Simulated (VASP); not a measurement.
Write the native input for VASP 6.6.1 that does the following.

| Item | Value |
| --- | --- |
| Task | single point |
| Functional | PBE |
| Potentials or basis | VASP PAW PBE potentials, release 64 (H, Mo_sv) |
| Cutoff | 520 eV |
| k mesh | 5 × 5 × 4 |
| Occupations | gaussian, width 0.2 eV |
| Spin | no spin polarisation |
| Dipole correction | no |
| Further INCAR settings | ALGO = Normal; EDIFF = 1e-07; NBANDS = 30 |

The structure of Mo3H lies in POSCAR:

```
Mo3H
1.0
    2.6005323807      0.0000000000      0.0000000000
    0.0000000000      4.2047544439      0.0000000000
    0.0000000000      0.0000000000      5.8464096476
H Mo
1 3
Direct
    0.5000000000      0.5000000000      0.0000000000
    0.0000000000      0.5000000000      0.2470579007
    0.0000000000      0.5000000000      0.7529420993
    0.0000000000      0.0000000000      0.5000000000
```

The cell was generated, and may not be a known phase.

The input as run:

INCAR

```
  PREC = Accurate
  ENCUT = 520
  EDIFF = 1E-7
  ISMEAR = 0
  SIGMA = 0.2
  LREAL = False
  LASPH = True
  NELM = 100
  ALGO = Normal
  ISIF = 2
  LWAVE = False
  LCHARG = False
  GGA = PE
  NBANDS = 30
```

KPOINTS

```
Automatic mesh
0
Gamma
  5 5 4
```

Potentials or basis: VASP PAW PBE potentials, release 64 (H, Mo_sv).

Run with:

```console
$ cat potpaw_PBE.64/H/POTCAR potpaw_PBE.64/Mo_sv/POTCAR > POTCAR
$ mpirun -np 1 vasp_std > vasp.out
```

It gave:

```json
{
  "Pressure": "0.3 GPa",
  "Band gap on the k mesh": "zero (an odd number of electrons rules out a gap without spin polarisation)"
}
```

Caveat: the k points lie up to 0.48 Å⁻¹ apart, too coarse for converged energies and pressures of a metal.

Wall time 24 s on 1 thread of Intel(R) Xeon(R) 6975P-C (Granite Rapids) (shared host), peak memory 0.19 GiB.
